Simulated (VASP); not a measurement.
A run of VASP 6.6.1 is set up as follows.

The input INCAR:

```
SYSTEM = Ce2O
ALGO     = Normal         ! electronic algorithm
EDIFF    = 1E-7           ! SCF threshold, eV
ENCUT    = 520            ! plane-wave cutoff, eV
GGA      = PE             ! functional
ISIF     = 2              ! what is computed and relaxed
ISMEAR   = -1             ! smearing method
LASPH    = .TRUE.         ! aspherical terms in the spheres
LCHARG   = .FALSE.        ! write CHGCAR
LREAL    = .FALSE.        ! projectors in reciprocal space
LWAVE    = .FALSE.        ! write WAVECAR
NBANDS   = 22             ! bands
NELM     = 100            ! most SCF steps
PREC     = Accurate       ! precision mode
SIGMA    = 0.06122561905347299 ! smearing width, eV
```

Contents of KPOINTS:

```
k-points
0
G
  11 11 11
  0 0 0
```

Contents of POSCAR:

```
Ce2O
1.0
    0.0000000000      3.0179573120      3.0179573120
    3.0179573120      0.0000000000      3.0179573120
    3.0179573120      3.0179573120      0.0000000000
Ce O
2 1
Direct
    0.2500000000      0.2500000000      0.2500000000
    0.7500000000      0.7500000000      0.7500000000
    0.0000000000      0.0000000000      0.0000000000
```

Potentials or basis: VASP PAW PBE potentials, release 64 (Ce, O).

Command:

```sh
$ cat potpaw_PBE.64/Ce/POTCAR potpaw_PBE.64/O/POTCAR > POTCAR
$ mpirun -np 1 vasp_std > vasp.out
```

What does it give for the band gap on the k mesh?

Zero (bands 15 and 16 overlap by 0.08 eV).

What does it give for the pressure?

1.7 GPa.

Caveat: spin-orbit coupling is left out, which moves the levels of the heavy elements; the run has no spin polarisation; semilocal functionals describe open f shells poorly, which spoils levels, moments and volumes. Spin polarisation is off, so any magnetic state and its effect on volume and gap are missing.

Cost: the PBE single point behind this (3 atoms in its input) took 98 s of wall time on one MPI rank of AMD EPYC 7R43 (Zen 3). The host was shared, so the time is rough.
